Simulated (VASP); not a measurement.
# W16F (a cell with a defect) in VASP: single point with PBE

Aim: the single point of W16F (a cell with a defect) with PBE.

All numbers are computed with VASP 6.6.1; they aren't measurements. Logs are shortened: lines on timing, memory, paths and dates and some standing lists are left out, and cuts for length are marked.

**1. The cell of the first run**

The cell holds a defect, 17 atoms: a = 6.517 Å, b = 6.517 Å, c = 6.517 Å, α = 90.00°, β = 90.00°, γ = 90.00°.

**2. Single point, PBE**

INCAR reads:

```
  PREC = Accurate
  ENCUT = 640
  EDIFF = 1E-6
  ISMEAR = -1
  SIGMA = 1.0
  LREAL = False
  LASPH = True
  NELM = 300
  ALGO = All
  ISIF = 2
  LWAVE = False
  LCHARG = False
  GGA = PE
  NBANDS = 130
  GGA_COMPAT = False
  ISEARCH = 1
  KPAR = 4
```

KPOINTS reads:

```
regular mesh
0
Gamma
  3 3 3
```

POSCAR reads:

```
W16F
1.0
    6.5174839000      0.0000000000      0.0000000000
    0.0000000000      6.5174839000      0.0000000000
    0.0000000000      0.0000000000      6.5174839000
W F
16 1
Direct
    0.0071926530     -0.0072879351      0.0014939814
    0.2497043376      0.2465228951      0.2376105601
    0.0001018798      0.0013420823      0.4912426404
    0.2495426187      0.2461276506      0.7480587716
    0.0001994635      0.5027097957     -0.0069456251
    0.2493201402      0.7588442221      0.2353385177
    0.0392491955      0.5148172288      0.4789748694
    0.2492946703      0.7565149490      0.7475601129
    0.4919895544     -0.0076116797      0.0013767583
    0.7492761125      0.2439803495      0.2291088130
    0.4990129703      0.0009778313      0.4913009451
    0.7493067992      0.2077562478      0.7863193954
    0.4988939060      0.5029717066     -0.0069081874
    0.7495955609      0.7516520294      0.2424651943
    0.4598619722      0.5154585806      0.4792466001
    0.7499332680      0.7646892691      0.7499403259
    0.7493298142      0.4289497363      0.5657318156
```

Potentials or basis: VASP PAW PBE potentials, release 64 (W_sv, F).

The run is started by

```console
cat potpaw_PBE.64/W_sv/POTCAR potpaw_PBE.64/F/POTCAR > POTCAR
mpirun -np 4 vasp_std > vasp.out
```

OUTCAR:

```text
PREC = Accurate
   ENCUT = 640
   EDIFF = 1E-6
   ISMEAR = -1
   LREAL = False
   LASPH = True
   NELM = 300
   ISIF = 2
   GGA = PE

 ion  position               nearest neighbor table
   1  0.007  0.993  0.001-  12 2.60   6 2.67   8 2.76   2 2.76  16 2.78  10 2.78  14 2.78   4 2.82
                             9 3.16   3 3.19   5 3.19   5 3.32   3 3.33   9 3.36
   2  0.250  0.247  0.238-   7 2.72  15 2.73   1 2.76   9 2.76   3 2.82  11 2.82  13 2.82   5 2.82
                             6 3.18   4 3.19  10 3.26  10 3.26   4 3.33   6 3.34
   3  0.000  0.001  0.491-  16 2.81   6 2.81   2 2.82  14 2.82   8 2.82   4 2.83  10 2.84  12 2.86
                             7 3.18   1 3.19  11 3.25  11 3.27   1 3.33   7 3.36
   4  0.250  0.246  0.748-   1 2.82   9 2.82   5 2.83   3 2.83  13 2.83  11 2.83   7 2.83  15 2.83
                             2 3.19   8 3.19  12 3.28  12 3.28   8 3.33   2 3.33
   5  0.000  0.503  0.993-  10 2.81   6 2.81   8 2.82  14 2.82   2 2.82   4 2.83  16 2.84  12 2.86
                             7 3.18   1 3.19  13 3.25  13 3.27   1 3.32   7 3.36
   6  0.249  0.759  0.235-   7 2.63  15 2.63   1 2.67   9 2.67   5 2.81   3 2.81  13 2.81  11 2.81
                             2 3.18   8 3.18  14 3.26  14 3.26   8 3.34   2 3.34
   7  0.039  0.515  0.479-  17 2.05   6 2.63   2 2.72   8 2.72  15 2.74   4 2.83  14 2.88  16 3.05
                            10 3.06   5 3.18   3 3.18   3 3.36   5 3.36  12 3.40
   8  0.249  0.757  0.748-  15 2.72   7 2.72   1 2.76   9 2.76   5 2.82  13 2.82   3 2.82  11 2.82
                             6 3.18   4 3.19  16 3.26  16 3.26   4 3.33   6 3.34
   9  0.492  0.992  0.001-  12 2.60   6 2.67   8 2.76   2 2.76  10 2.78  16 2.78  14 2.78   4 2.82
                             1 3.16  13 3.19  11 3.19  11 3.33  13 3.33   1 3.36
  10  0.749  0.244  0.229-  17 2.50   9 2.78   1 2.78  13 2.81   5 2.81  11 2.84   3 2.84  12 2.90
                             7 3.06  15 3.06  14 3.21   2 3.26   2 3.26  14 3.31
  11  0.499  0.001  0.491-  16 2.81   6 2.81   2 2.82  14 2.82   8 2.82   4 2.83  10 2.84  12 2.86
                            15 3.18   9 3.19   3 3.25   3 3.27   9 3.33  15 3.36
  12  0.749  0.208  0.786-  17 2.04   9 2.60   1 2.60  11 2.86   3 2.86  13 2.86   5 2.86  10 2.90
                            16 2.90   4 3.28   4 3.28  15 3.40   7 3.40
  13  0.499  0.503  0.993-  10 2.81   6 2.81   8 2.82  14 2.82   2 2.82   4 2.83  16 2.85  12 2.86
                            15 3.18   9 3.19   5 3.25   5 3.27   9 3.33  15 3.36
  14  0.750  0.752  0.242-   9 2.78   1 2.78  11 2.82  13 2.82   5 2.82   3 2.82  15 2.88   7 2.88
                            10 3.21  16 3.21   6 3.26   6 3.26  16 3.31  10 3.31
  15  0.460  0.515  0.479-  17 2.05   6 2.63   8 2.72   2 2.73   7 2.74   4 2.83  14 2.88  16 3.05
                            10 3.06  11 3.18  13 3.18  13 3.36  11 3.36  12 3.40
  16  0.750  0.765  0.750-  17 2.50   1 2.78   9 2.78   3 2.81  11 2.81   5 2.84  13 2.85  12 2.90
                            15 3.05   7 3.05  14 3.21   8 3.26   8 3.26  14 3.31
  17  0.749  0.429  0.566-  12 2.04  15 2.05   7 2.05  16 2.50  10 2.50

  LATTYP: Found a simple cubic cell.
 ALAT       =     6.5174839000

  Lattice vectors:

 A1 = (   6.5174839000,   0.0000000000,   0.0000000000)
 A2 = (   0.0000000000,   6.5174839000,   0.0000000000)
 A3 = (   0.0000000000,   0.0000000000,   6.5174839000)

Analysis of symmetry for initial positions (statically):
=====================================================================
 Subroutine PRICEL returns:
 Original cell was already a primitive cell.

 Routine SETGRP: Setting up the symmetry group for a
 simple cubic supercell.

 Subroutine GETGRP returns: Found  1 space group operations
 (whereof  1 operations were pure point group operations)
 out of a pool of 48 trial point group operations.

The static configuration has the point symmetry C_1 .

Analysis of symmetry for dynamics (positions and initial velocities):
=====================================================================
 Subroutine PRICEL returns:
 Original cell was already a primitive cell.

 Routine SETGRP: Setting up the symmetry group for a
 simple cubic supercell.

 Subroutine GETGRP returns: Found  1 space group operations
 (whereof  1 operations were pure point group operations)
 out of a pool of 48 trial point group operations.

The dynamic configuration has the point symmetry C_1 .

 Subroutine INISYM returns: Found  1 space group operations
 (whereof  1 operations are pure point group operations),
 and found     1 'primitive' translations

----------------------------------------------------------------------------------------

                                     Primitive cell

  volume of cell :     276.8471

  direct lattice vectors                    reciprocal lattice vectors
     6.517483900  0.000000000  0.000000000     0.153433444  0.000000000  0.000000000
[... 65 lines left out ...]

 Subroutine IBZKPT returns following result:
 ===========================================

 Found     14 irreducible k-points:

 Following reciprocal coordinates:
            Coordinates               Weight
  0.000000  0.000000  0.000000      1.000000
  0.333333  0.000000  0.000000      2.000000
  0.000000  0.333333  0.000000      2.000000
  0.000000  0.000000  0.333333      2.000000
  0.333333  0.333333  0.000000      2.000000
  0.000000  0.333333  0.333333      2.000000
  0.333333  0.000000  0.333333      2.000000
 -0.333333  0.333333  0.000000      2.000000
 -0.333333  0.000000  0.333333      2.000000
  0.000000 -0.333333  0.333333      2.000000
  0.333333  0.333333  0.333333      2.000000
 -0.333333  0.333333  0.333333      2.000000
 -0.333333 -0.333333  0.333333      2.000000
  0.333333 -0.333333  0.333333      2.000000
   k-points           NKPTS =     14   k-points in BZ     NKDIM =     14   number of bands    NBANDS=    130
   number of dos      NEDOS =    301   number of ions     NIONS =     17
   total plane-waves  NPLWV = 157464
   dimension x,y,z NGX =    54 NGY =   54 NGZ =   54
   dimension x,y,z NGXF=   108 NGYF=  108 NGZF=  108
   ions per type =              16   1
   NGX,Y,Z   is equivalent  to a cutoff of  13.77, 13.77, 13.77 a.u.
   NGXF,Y,Z  is equivalent  to a cutoff of  27.55, 27.55, 27.55 a.u.
 SYSTEM =  unknown system
   PREC   = accura    normal or accurate (medium, high low for compatibility)
   ISTART =      0    job   : 0-new  1-cont  2-samecut
   ICHARG =      2    charge: 1-file 2-atom 10-const
   ISPIN  =      1    spin polarized calculation?
   LNONCOLLINEAR =      F non collinear calculations
   LSORBIT =      F    spin-orbit coupling
   LASPH  =      T    aspherical Exc in radial PAW
   ENCUT  =  640.0 eV  47.04 Ry    6.86 a.u.  13.44 13.44 13.44*2*pi/ulx,y,z
   NELM   =    300;   NELMIN=  2; NELMDL= -5     # of ELM steps
   EDIFF  = 0.1E-05   stopping-criterion for ELM
   LREAL  =      F    real-space projection
   EDIFFG = 0.1E-04   stopping-criterion for IOM
   NSW    =      0    number of steps for IOM
   IBRION =     -1    ionic relax: 0-MD 1-quasi-New 2-CG
   NFREE  =      0    steps in history (QN), initial steepest desc. (CG)
   ISIF   =      2    stress and relaxation
   ISYM   =      2    0-nonsym 1-usesym 2-fastsym
   POTIM  = 0.5000    time-step for ionic-motion
   TEBEG  =    0.0;   TEEND  =   0.0 temperature during run
   PSTRESS=    0.0 pullay stress
   NELECT =     231.0000    total number of electrons
   NUPDOWN=      -1.0000    fix difference up-down
   EMIN   =  10.00;   EMAX   =-10.00  energy-range for DOS
   EFERMI =   0.00;   METHOD = LEGACY
   ISMEAR =    -1;   SIGMA  =   1.00  broadening in eV -4-tet -1-fermi 0-gaus
   EFERMI_NEDOS =   21; number of points for ismear=-14 and -15
   IALGO  =     58    algorithm
   IMIX   =      4    mixing-type and parameters
     AMIX     =   0.40;   BMIX     =  1.00
     AMIX_MAG =   1.60;   BMIX_MAG =  1.00
  volume/ion in A,a.u.               =      16.29       109.90
  Fermi-wavevector in a.u.,A,eV,Ry     =   1.541223  2.912489 32.318855  2.375369
  Thomas-Fermi vector in A             =   2.647199
   LORBIT       =      0    0 simple, 1 ext, 2 COOP (PROOUT), +10 PAW based schemes
   GGA     = PE    functional components
   LHFCALC =     F    Hartree Fock is set to
   AEXX    =    0.0000 exact exchange contribution
   IVDW    =     0    specifies the selected vdW correction
   LEPSILON=     F    determine dielectric tensor
   LRPA    =     F    only Hartree local field effects (RPA)
 non-spin polarized calculation
  energy-cutoff  :      640.00
  volume of cell :      276.85
 maximum number of plane-waves:     10203
 NGX is ok and might be reduce to    54

 number of electron     230.9999993 magnetization

 Free energy of the ion-electron system (eV)
  ---------------------------------------------------
  ext. energy  EPLUGINS =         0.00000000
  ---------------------------------------------------
  free energy    TOTEN  =      -225.24177615 eV

  energy without entropy =     -186.39789824  energy(sigma->0) =     -205.81983720

 E-fermi :  10.6887     XC(G=0): -13.2245

 val. band max:       10.6622427326   @ k =   0.3333   0.3333   0.0000
 cond. band min:      10.7014207474   @ k =   0.0000   0.3333   0.3333
 fundamental gap:      0.0391780148
 Fermi energy:        10.6886986784

 k-point     1 :       0.0000    0.0000    0.0000
  band No.  band energies     occupation
      1     -63.5947      2.00000
      2     -63.5606      2.00000
      3     -63.5413      2.00000
      4     -63.5040      2.00000
      5     -63.4960      2.00000
      6     -63.4659      2.00000
[... 1809 lines left out ...]
    126      12.2208      0.35535
    127      12.3666      0.31473
 [bands above 127 left out]

------------------------ aborting loop because EDIFF is reached ----------------------------------------

  FORCE on cell =-STRESS in cart. coord.  units (eV):
  Direction    XX          YY          ZZ          XY          YZ          ZX
  --------------------------------------------------------------------------------------
  -------------------------------------------------------------------------------------
  Total       12.6143804      9.7949833      9.8133113     -0.0287789     -4.6527917     -0.0028610
  in kB       73.0023103     56.6858130     56.7918813     -0.1665498    -26.9267717     -0.0165575
  external PRESSURE =      62.1600016 kB  Pullay stress =       0.0000000 kB

 VOLUME and BASIS-vectors are now :
 -----------------------------------------------------------------------------
  energy-cutoff  :      640.00
  volume of cell :      276.85
      direct lattice vectors                 reciprocal lattice vectors
     6.517483900  0.000000000  0.000000000     0.153433444  0.000000000  0.000000000
     0.000000000  6.517483900  0.000000000     0.000000000  0.153433444  0.000000000
     0.000000000  0.000000000  6.517483900     0.000000000  0.000000000  0.153433444

 POSITION                                       TOTAL-FORCE (eV/Angst)
 -----------------------------------------------------------------------------------
      0.04688      6.46998      0.00974        -0.035001      0.015906     -0.006273
      1.62744      1.60671      1.54862         0.014973     -0.031499     -0.075173
      0.00066      0.00875      3.20167         0.004089      0.024397     -0.046723
      1.62639      1.60413      4.87546         0.008023     -0.104385      0.113205
      0.00130      3.27640      6.47222         0.000248      0.040269     -0.015406
      1.62494      4.94576      1.53382         0.005495     -0.051993      0.055971
[... 9 lines left out ...]
      4.88768      4.98385      4.88772        -0.004073      0.203825      0.051906
      4.88374      2.79567      3.68715         0.019999     -0.054732      0.062701
 -----------------------------------------------------------------------------------
    total drift:                                0.000114      0.000804      0.000279

  FREE ENERGIE OF THE ION-ELECTRON SYSTEM (eV)
  ---------------------------------------------------
  free  energy   TOTEN  =      -225.2417761547 eV

  energy  without entropy=     -186.3979365714  energy(sigma->0) =     -205.81985636
```

It took 41 min on 4 MPI ranks of AMD EPYC 9R45 (Zen 5), shared host; peak memory 1.2 GiB.

Results:

- Free energy: -225.2418 eV
- Pressure: 6.2 GPa
- Largest force: 0.410 eV/Å
- Band gap on the k mesh: zero (an odd number of electrons rules out a gap without spin polarisation)

Forces in eV/Å, atoms in the order of the input:
```
W   -0.035  0.016 -0.006
W    0.015 -0.031 -0.075
W    0.004  0.024 -0.047
W    0.008 -0.104  0.113
W    0.000  0.040 -0.015
W    0.005 -0.052  0.056
W    0.270  0.093 -0.113
W   -0.007  0.074  0.034
W    0.018 -0.005 -0.008
W    0.001 -0.038 -0.185
W   -0.007  0.018 -0.045
W    0.008 -0.292  0.288
W   -0.006  0.047 -0.026
W    0.005 -0.036  0.035
W   -0.296  0.098 -0.120
W   -0.004  0.204  0.052
F    0.020 -0.055  0.063
```

Stress tensor (GPa, compression positive):
```
 7.30 -0.02  0.00
-0.02  5.67 -2.69
 0.00 -2.69  5.68
```

Levels at points of the mesh, in eV from the Fermi level:
```csv
k point,band 112,band 113,band 114,band 115,band 116,band 117,band 118,band 119,band 120,band 121
"(0.00, 0.00, 0.00)",-0.62,-0.35,-0.24,-0.18,0.09,0.24,0.26,0.31,0.40,0.47
```

Caveat: so wide a smearing shifts energies and pressures; spin-orbit coupling is left out, which moves the levels of the heavy elements.

The gap in the log of VASP goes by the Fermi energy; the results here count the filled bands.